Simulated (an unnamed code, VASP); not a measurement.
# Two plane-wave programs on Y

File INCAR:

```
SYSTEM = Y
PREC = Accurate
ENCUT = 600
EDIFF = 1E-6
ISMEAR = 0
SIGMA = 0.1
LREAL = .False.
LASPH = .True.
NELM = 60
ALGO = Normal
ISIF = 3
LWAVE = .False.
LCHARG = .False.
GGA = PE
IBRION = 2
NSW = 90
EDIFFG = -0.04
```

The input KPOINTS:

```
Automatic mesh
0
Gamma
  6 6 6
  0 0 0
```

Contents of POSCAR:

```
Y
1.0
    3.4475328326      0.0000000000      0.0000000000
   -1.7237664163      2.9856510134      0.0000000000
    0.0000000000      0.0000000000      3.2023509606
Y
1
Direct
    0.0000000000      0.0000000000      0.0000000000
```

Input for the unnamed code:

```yaml
crystal:
  lattice:
    - [3.4475328326, 0.0, 0.0]
    - [-1.7237664163, 2.9856510134, 0.0]
    - [0.0, 0.0, 3.2023509606]
  atoms:
    - { symbol: "Y", position: [0.0, 0.0, 0.0] }
basis:
  ecutwfc: 420
kpoints:
  mp_grid: { grid: [6, 6, 6] }
hamiltonian:
  xc: pbe
scf:
  occupations: { method: gaussian, width: 0.1 }
  lower_state_search: "off"
output:
  forces: true
  stress: true
  eigenvalues: true
relax:
  adjacent_minimum: "off"
  f_tol: 0.04
  max_steps: 70
  cell: { stress_tol: 0.4 }
```

Alike in both runs: task relaxation of cell and atoms; functional PBE; k mesh 6 × 6 × 6; occupations gaussian, width 0.1 eV; no spin polarisation.

|  | VASP | unnamed code |
| --- | --- | --- |
| version | VASP 6.6.1 | unnamed code |
| potentials or method | VASP PAW PBE potentials, release 64 (Y_sv) | scalar-relativistic, plane waves, PAW |
| plane-wave cutoff (eV) | 600 | 420 |
| valence electrons in the cell | 11 | 11 |

|  | VASP | unnamed code | unnamed code less VASP |
| --- | --- | --- | --- |
| gap on the k mesh at the Fermi level, each at its own relaxed structure (eV) | none | none | - |
| relaxed volume (Å³/atom) | 33.32 | 33.33 | +0.016 |
| relaxed length of the cell vector where the two differ most in proportion (Å) | 3.239 | 3.235 | -0.0035 |

A gap of «none» marks a metal or a gap that the smearing closes.

How long it took:

|  | unnamed code | VASP |
| --- | --- | --- |
| wall time | 3.4 s | not given |
| run on | 1 thread | 1 core |
| processor | Arm Neoverse N1 | Intel Xeon 6975P-C (Granite Rapids) |
| launch command | `dft run input.yaml --threads 1 --pin off --max-ram 2560MiB --backend cpu --events-out ev --progress --plain --runs-dir out` | `mpirun -np 1 vasp_std > vasp.out` |

Each run was timed once on a host shared with other jobs, which can slow it. The unnamed code's time covers its whole relaxation, of 3 steps. The unnamed code was a development build.
